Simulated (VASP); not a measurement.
Set up this calculation in VASP 6.6.1, as the native input.

```
Task                   : single point
Functional             : PBEsol
Potentials or basis    : VASP PAW PBE potentials, release 64 (Mo_sv, S, Te)
Cutoff                 : 400 eV
k mesh                 : 6 × 6 × 1
Occupations            : gaussian, width 0.01 eV
Spin                   : no spin polarisation
Dipole correction      : yes
Further INCAR settings : ALGO = Normal; EDIFF = 1e-06; NBANDS = 20; NELMDL = -8
```

The structure of TeMoS lies in POSCAR:

```
TeMoS
1.0
    3.3412161630      0.0000000000      0.0000000000
   -1.6706080815      2.8935780767      0.0000000000
    0.0000000000      0.0000000000     30.5502953008
Mo S Te
1 1 1
Direct
    0.0000000000      0.0000000000      0.3005047140
    0.3333333333      0.6666666667      0.3476552986
    0.6666666667      0.3333333333      0.2356284987
```

One way to write it, as run:

INCAR

```
SYSTEM = TeMoS
ALGO = Normal
DIPOL = 0.5 0.5 0.295
EDIFF = 1E-6
ENCUT = 400
GGA = PS
GGA_COMPAT = .FALSE.
IDIPOL = 3
ISIF = 2
ISMEAR = 0
LASPH = .TRUE.
LCHARG = .FALSE.
LDIPOL = .TRUE.
LREAL = .FALSE.
LWAVE = .FALSE.
NBANDS = 20
NELM = 120
NELMDL = -8
PREC = Accurate
SIGMA = 0.01
```

KPOINTS

```
k-points
0
G
  6 6 1
  0 0 0
```

Potentials or basis: VASP PAW PBE potentials, release 64 (Mo_sv, S, Te).

Launch:

```sh
$ cat potpaw_PBE.64/Mo_sv/POTCAR potpaw_PBE.64/S/POTCAR potpaw_PBE.64/Te/POTCAR > POTCAR
$ mpirun -np 1 vasp_std > vasp.out
```

It gave:

```
Largest force          : 0.114 eV/Å
Band gap on the k mesh : 0.37 eV (least direct gap 0.54 eV)
```

Caveat: the PAW data sets were made with another functional, which shifts forces and pressure a little; spin-orbit coupling is left out, which moves the levels of the heavy elements.

It took 64 s on 1 thread of Intel Xeon 8481C, with other jobs on the host, peak memory 0.34 GiB.
